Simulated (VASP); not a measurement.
# Si2Mo (I4/mmm) in VASP: further runs

The runs below take Si2Mo through single point, with LDA.

All numbers are computed with VASP 6.6.1; they aren't measurements. Logs are shortened: lines on timing, memory, paths and dates and some standing lists are left out, and cuts for length are marked.

## (1) The cell of the first run

The structure is tetragonal, space group I4/mmm (No. 139). The conventional cell has a = 3.190 Å, b = 3.190 Å, c = 7.810 Å, α = 90.00°, β = 90.00°, γ = 90.00°. Mo (site symmetry 4/mmm) has 10 Si at 2.60 to 2.62 Å and 4 Mo at 3.19 Å within 3.4 Å. Si (site symmetry 4mm) has 9 Si at 2.58 to 3.19 Å and 5 Mo at 2.60 to 2.62 Å within 3.4 Å.

## (2) Single point, LDA

INCAR reads:

```
SYSTEM = Si2Mo
ALGO     = Normal         ! electronic algorithm
EDIFF    = 1E-6           ! SCF threshold, eV
ENCUT    = 500            ! plane-wave cutoff, eV
GGA      = CA             ! functional
GGA_COMPAT= .False.      
ISIF     = 2              ! what is computed and relaxed
ISMEAR   = 0              ! smearing method
LASPH    = .True.         ! aspherical terms in the spheres
LCHARG   = .False.        ! write CHGCAR
LREAL    = .False.        ! projectors in reciprocal space
LWAVE    = .False.        ! write WAVECAR
NBANDS   = 18             ! bands
NELM     = 120            ! most SCF steps
PREC     = Accurate       ! precision mode
SIGMA    = 0.1            ! smearing width, eV
```

KPOINTS reads:

```
k-points
0
Gamma
  8 8 8
  0 0 0
```

POSCAR reads:

```
Si2Mo
1.0
   -1.5950000000      1.5950000000      3.9050000000
    1.5950000000     -1.5950000000      3.9050000000
    1.5950000000      1.5950000000     -3.9050000000
Mo Si
1 2
Direct
    0.0000000000      0.0000000000      0.0000000000
    0.3350000000      0.3350000000      0.0000000000
    0.6650000000      0.6650000000      0.0000000000
```

Potentials or basis: VASP PAW LDA potentials, release 64 (Mo_sv, Si).

The run is started by

```
cat potpaw_LDA.64/Mo_sv/POTCAR potpaw_LDA.64/Si/POTCAR > POTCAR
mpirun -np 1 vasp_std > vasp.out
```

OUTCAR:

```text
SYSTEM = Si2Mo
   EDIFF = 1E-6
   ENCUT = 500
   GGA = CA
   ISIF = 2
   ISMEAR = 0
   LASPH = .True.
   LREAL = .False.
   NELM = 120
   PREC = Accurate

 ion  position               nearest neighbor table
   1  0.000  0.000  0.000-   3 2.60   2 2.60   3 2.60   2 2.60   3 2.60   2 2.60   2 2.60   3 2.60
                             2 2.62   3 2.62
   2  0.335  0.335  0.000-   3 2.58   1 2.60   1 2.60   1 2.60   1 2.60   1 2.62   3 2.62   3 2.62
                             3 2.62   3 2.62
   3  0.665  0.665  0.000-   2 2.58   1 2.60   1 2.60   1 2.60   1 2.60   1 2.62   2 2.62   2 2.62
                             2 2.62   2 2.62

  LATTYP: Found a body centered tetragonal cell.
 ALAT       =     3.1900000000
 C/A-ratio  =     2.4482758621

  Lattice vectors:

 A1 = (  -1.5950000000,   1.5950000000,   3.9050000000)
 A2 = (   1.5950000000,  -1.5950000000,   3.9050000000)
 A3 = (   1.5950000000,   1.5950000000,  -3.9050000000)

Analysis of symmetry for initial positions (statically):
=====================================================================
 Subroutine PRICEL returns:
 Original cell was already a primitive cell.

 Routine SETGRP: Setting up the symmetry group for a
 body centered tetragonal supercell.

 Subroutine GETGRP returns: Found 16 space group operations
 (whereof 16 operations were pure point group operations)
 out of a pool of 16 trial point group operations.

The static configuration has the point symmetry D_4h.

Analysis of symmetry for dynamics (positions and initial velocities):
=====================================================================
 Subroutine PRICEL returns:
 Original cell was already a primitive cell.

 Routine SETGRP: Setting up the symmetry group for a
 body centered tetragonal supercell.

 Subroutine GETGRP returns: Found 16 space group operations
 (whereof 16 operations were pure point group operations)
 out of a pool of 16 trial point group operations.

The dynamic configuration has the point symmetry D_4h.

 Subroutine INISYM returns: Found 16 space group operations
 (whereof 16 operations are pure point group operations),
 and found     1 'primitive' translations

----------------------------------------------------------------------------------------

                                     Primitive cell

  volume of cell :      39.7377

  direct lattice vectors                    reciprocal lattice vectors
    -1.595000000  1.595000000  3.905000000     0.000000000  0.313479624  0.128040973
     1.595000000 -1.595000000  3.905000000     0.313479624  0.000000000  0.128040973
     1.595000000  1.595000000 -3.905000000     0.313479624  0.313479624  0.000000000

  length of vectors
     4.509664622  4.509664622  4.509664622     0.338620681  0.338620681  0.443327136

  position of ions in fractional coordinates (direct lattice)
     0.000000000  0.000000000  0.000000000
     0.335000000  0.335000000  0.000000000
     0.665000000  0.665000000  0.000000000

  ion indices of the primitive-cell ions
   primitive index   ion index
                 1           1
                 2           2
                 3           3

----------------------------------------------------------------------------------------

 KPOINTS: k-points

Automatic generation of k-mesh.
 Grid dimensions read from file:
 generate k-points for:    8    8    8

 Generating k-lattice:

  Cartesian coordinates                     Fractional coordinates (reciprocal lattice)
     0.000000000  0.039184953  0.016005122     0.125000000  0.000000000 -0.000000000
     0.039184953  0.000000000  0.016005122     0.000000000  0.125000000 -0.000000000
     0.039184953  0.039184953  0.000000000     0.000000000  0.000000000  0.125000000

  Length of vectors
     0.042327585  0.042327585  0.055415892

  Shift w.r.t. Gamma in fractional coordinates (k-lattice)
     0.000000000  0.000000000  0.000000000

 Subroutine IBZKPT returns following result:
 ===========================================

 Found     59 irreducible k-points:

 Following reciprocal coordinates:
            Coordinates               Weight
  0.000000  0.000000  0.000000      1.000000
  0.125000  0.000000 -0.000000      8.000000
  0.250000  0.000000 -0.000000      8.000000
  0.375000  0.000000 -0.000000      8.000000
  0.500000  0.000000 -0.000000      4.000000
  0.125000  0.125000 -0.000000      8.000000
[... 16 lines left out ...]
  0.250000  0.125000  0.125000     16.000000
  0.375000  0.125000  0.125000      8.000000
 [... further k-points ...]
   k-points           NKPTS =     59   k-points in BZ     NKDIM =     59   number of bands    NBANDS=     18
   number of dos      NEDOS =    301   number of ions     NIONS =      3
   total plane-waves  NPLWV =  46656
   dimension x,y,z NGX =    36 NGY =   36 NGZ =   36
   dimension x,y,z NGXF=    72 NGYF=   72 NGZF=   72
   ions per type =               1   2
   NGX,Y,Z   is equivalent  to a cutoff of  13.27, 13.27, 13.27 a.u.
   NGXF,Y,Z  is equivalent  to a cutoff of  26.54, 26.54, 26.54 a.u.
 SYSTEM =  Si2Mo
   PREC   = accura    normal or accurate (medium, high low for compatibility)
   ISTART =      0    job   : 0-new  1-cont  2-samecut
   ICHARG =      2    charge: 1-file 2-atom 10-const
   ISPIN  =      1    spin polarized calculation?
   LNONCOLLINEAR =      F non collinear calculations
   LSORBIT =      F    spin-orbit coupling
   LASPH  =      T    aspherical Exc in radial PAW
   ENCUT  =  500.0 eV  36.75 Ry    6.06 a.u.   8.22  8.22  8.22*2*pi/ulx,y,z
   NELM   =    120;   NELMIN=  2; NELMDL= -5     # of ELM steps
   EDIFF  = 0.1E-05   stopping-criterion for ELM
   LREAL  =      F    real-space projection
   EDIFFG = 0.1E-04   stopping-criterion for IOM
   NSW    =      0    number of steps for IOM
   IBRION =     -1    ionic relax: 0-MD 1-quasi-New 2-CG
   NFREE  =      0    steps in history (QN), initial steepest desc. (CG)
   ISIF   =      2    stress and relaxation
   ISYM   =      2    0-nonsym 1-usesym 2-fastsym
   POTIM  = 0.5000    time-step for ionic-motion
   TEBEG  =    0.0;   TEEND  =   0.0 temperature during run
   PSTRESS=    0.0 pullay stress
   NELECT =      22.0000    total number of electrons
   NUPDOWN=      -1.0000    fix difference up-down
   EMIN   =  10.00;   EMAX   =-10.00  energy-range for DOS
   EFERMI =   0.00;   METHOD = LEGACY
   ISMEAR =     0;   SIGMA  =   0.10  broadening in eV -4-tet -1-fermi 0-gaus
   EFERMI_NEDOS =   21; number of points for ismear=-14 and -15
   IALGO  =     38    algorithm
   IMIX   =      4    mixing-type and parameters
     AMIX     =   0.40;   BMIX     =  1.00
     AMIX_MAG =   1.60;   BMIX_MAG =  1.00
  volume/ion in A,a.u.               =      13.25        89.39
  Fermi-wavevector in a.u.,A,eV,Ry     =   1.344255  2.540273 24.586012  1.807021
  Thomas-Fermi vector in A             =   2.472263
   LORBIT       =      0    0 simple, 1 ext, 2 COOP (PROOUT), +10 PAW based schemes
   GGA     = CA    functional components
   LHFCALC =     F    Hartree Fock is set to
   AEXX    =    0.0000 exact exchange contribution
   IVDW    =     0    specifies the selected vdW correction
   LEPSILON=     F    determine dielectric tensor
   LRPA    =     F    only Hartree local field effects (RPA)
 non-spin polarized calculation
 Gauss-broadening in eV      SIGMA  =   0.10
  energy-cutoff  :      500.00
  volume of cell :       39.74
 maximum number of plane-waves:      1026
 NGX is ok and might be reduce to    36

 number of electron      22.0000000 magnetization

 Free energy of the ion-electron system (eV)
  ---------------------------------------------------
  ext. energy  EPLUGINS =         0.00000000
  ---------------------------------------------------
  free energy    TOTEN  =       -25.81888412 eV

  energy without entropy =      -25.81816968  energy(sigma->0) =      -25.81852690

 E-fermi :  12.3139     XC(G=0): -12.6105

 val. band max:       12.0928304377   @ k =   0.5000   0.5000   0.3750
 cond. band min:      12.3612874430   @ k =  -0.3750   0.5000   0.3750
 fundamental gap:      0.2684570053
 Fermi energy:        12.3138861052

 k-point     1 :       0.0000    0.0000    0.0000
  band No.  band energies     occupation
      1     -47.9723      2.00000
      2     -22.3304      2.00000
      3     -22.2353      2.00000
      4     -22.2353      2.00000
      5      -1.0792      2.00000
      6       5.9397      2.00000
[... 10 lines left out ...]
     17      17.5612      0.00000
     18      17.5612      0.00000

 k-point     2 :       0.1250    0.0000   -0.0000
  band No.  band energies     occupation
      1     -47.9693      2.00000
      2     -22.3274      2.00000
      3     -22.2760      2.00000
      4     -22.2316      2.00000
      5      -0.7936      2.00000
      6       5.9502      2.00000
[... 10 lines left out ...]
     17      17.8666      0.00000
     18      18.9609      0.00000

 k-point     3 :       0.2500    0.0000   -0.0000
  band No.  band energies     occupation
      1     -47.9622      2.00000
      2     -22.3731      2.00000
      3     -22.3199      2.00000
      4     -22.2225      2.00000
      5       0.0291      2.00000
      6       5.6016      2.00000
[... 10 lines left out ...]
     17      19.2880      0.00000
     18      21.3843      0.00000

 k-point     4 :       0.3750    0.0000   -0.0000
  band No.  band energies     occupation
      1     -47.9551      2.00000
      2     -22.4685      2.00000
      3     -22.3126      2.00000
      4     -22.2133      2.00000
      5       1.2903      2.00000
      6       4.3876      2.00000
[... 10 lines left out ...]
     17      19.1727      0.00000
     18      20.9232      0.00000

 k-point     5 :       0.5000    0.0000   -0.0000
  band No.  band energies     occupation
      1     -47.9521      2.00000
      2     -22.5076      2.00000
      3     -22.3095      2.00000
      4     -22.2095      2.00000
      5       2.7781      2.00000
      6       2.8754      2.00000
[... 10 lines left out ...]
     17      18.7989      0.00000
     18      19.5222      0.00000

 k-point     6 :       0.1250    0.1250   -0.0000
  band No.  band energies     occupation
      1     -47.9663      2.00000
      2     -22.3260      2.00000
      3     -22.2744      2.00000
      4     -22.2694      2.00000
      5      -0.4364      2.00000
      6       5.6148      2.00000
[... 10 lines left out ...]
     17      18.9871      0.00000
     18      19.1942      0.00000

 k-point     7 :       0.2500    0.1250   -0.0000
  band No.  band energies     occupation
      1     -47.9593      2.00000
      2     -22.3685      2.00000
      3     -22.3185      2.00000
      4     -22.2618      2.00000
      5       0.4258      2.00000
      6       5.2242      2.00000
[... 10 lines left out ...]
     17      19.2650      0.00000
     18      20.7481      0.00000

 k-point     8 :       0.3750    0.1250   -0.0000
  band No.  band energies     occupation
      1     -47.9522      2.00000
      2     -22.4628      2.00000
      3     -22.3100      2.00000
      4     -22.2518      2.00000
      5       1.6801      2.00000
      6       4.2867      2.00000
[... 10 lines left out ...]
     17      19.8586      0.00000
     18      21.1615      0.00000
[... 229 lines left out ...]
     17      18.4882      0.00000
     18      20.9405      0.00000

 k-point    20 :      -0.3750    0.3750    0.0000
  band No.  band energies     occupation
      1     -47.9387      2.00000
      2     -22.4379      2.00000
      3     -22.4299      2.00000
      4     -22.2867      2.00000
      5       2.4280      2.00000
      6       6.0344      2.00000
[... 10 lines left out ...]
     17      17.6823      0.00000
     18      20.6458      0.00000

 k-point    21 :       0.5000    0.5000   -0.0000
  band No.  band energies     occupation
      1     -47.9330      2.00000
      2     -22.4668      2.00000
      3     -22.4628      2.00000
      4     -22.2798      2.00000
      5       3.1927      2.00000
      6       5.6583      2.00000
[... 10 lines left out ...]
     17      17.8544      0.00000
     18      20.2256      0.00000

 k-point    22 :       0.1250    0.1250    0.1250
  band No.  band energies     occupation
      1     -47.9524      2.00000
      2     -22.3612      2.00000
      3     -22.3504      2.00000
      4     -22.3059      2.00000
      5       0.8699      2.00000
      6       5.8429      2.00000
[... 10 lines left out ...]
     17      17.6399      0.00000
     18      20.8243      0.00000

 k-point    23 :       0.2500    0.1250    0.1250
  band No.  band energies     occupation
      1     -47.9455      2.00000
      2     -22.4485      2.00000
      3     -22.3434      2.00000
      4     -22.2980      2.00000
      5       1.9824      2.00000
      6       4.8179      2.00000
[... 10 lines left out ...]
     17      18.9832      0.00000
     18      20.5751      0.00000

 k-point    24 :       0.3750    0.1250    0.1250
  band No.  band energies     occupation
      1     -47.9426      2.00000
      2     -22.4863      2.00000
      3     -22.3385      2.00000
      4     -22.2947      2.00000
      5       3.0932      2.00000
      6       3.6656      2.00000
[... 10 lines left out ...]
     17      19.2299      0.00000
     18      20.8531      0.00000

 [... further k-points ...]
[... 5 lines left out ...]
  --------------------------------------------------------------------------------------
  -------------------------------------------------------------------------------------
  Total       -0.6117054     -0.6117054     -0.6918870      0.0000000      0.0000000     -0.0000000
  in kB      -24.6632591    -24.6632591    -27.8960918      0.0000000      0.0000000     -0.0000000
  external PRESSURE =     -25.7408700 kB  Pullay stress =       0.0000000 kB

 VOLUME and BASIS-vectors are now :
 -----------------------------------------------------------------------------
  energy-cutoff  :      500.00
  volume of cell :       39.74
      direct lattice vectors                 reciprocal lattice vectors
    -1.595000000  1.595000000  3.905000000     0.000000000  0.313479624  0.128040973
     1.595000000 -1.595000000  3.905000000     0.313479624  0.000000000  0.128040973
     1.595000000  1.595000000 -3.905000000     0.313479624  0.313479624  0.000000000

 POSITION                                       TOTAL-FORCE (eV/Angst)
 -----------------------------------------------------------------------------------
      0.00000      0.00000      0.00000        -0.000000     -0.000000     -0.000000
      0.00000      0.00000      2.61635        -0.000000     -0.000000      0.081456
      0.00000      0.00000      5.19365         0.000000      0.000000     -0.081456
 -----------------------------------------------------------------------------------
    total drift:                                0.000000     -0.000000     -0.000000

  FREE ENERGIE OF THE ION-ELECTRON SYSTEM (eV)
  ---------------------------------------------------
  free  energy   TOTEN  =       -25.8188841155 eV

  energy  without entropy=      -25.8181696764  energy(sigma->0) =      -25.81852690
```

Wall time 40 s (1 thread of Intel Xeon (Emerald Rapids), shared host); peak memory 0.19 GiB.

What came out:

```yaml
Free_energy: -25.8189 eV
Pressure: -2.6 GPa
Largest_force: 0.081 eV/Å
Band_gap_on_the_k_mesh: zero (bands 11 and 12 overlap by 0.97 eV)
```

Forces in eV/Å, atoms in the order of the input:
```
Mo   0.000  0.000  0.000
Si   0.000  0.000  0.081
Si   0.000  0.000 -0.081
```

[end of part 1 of 2]

The gap in the log of VASP goes by the Fermi energy; the results here count the filled bands.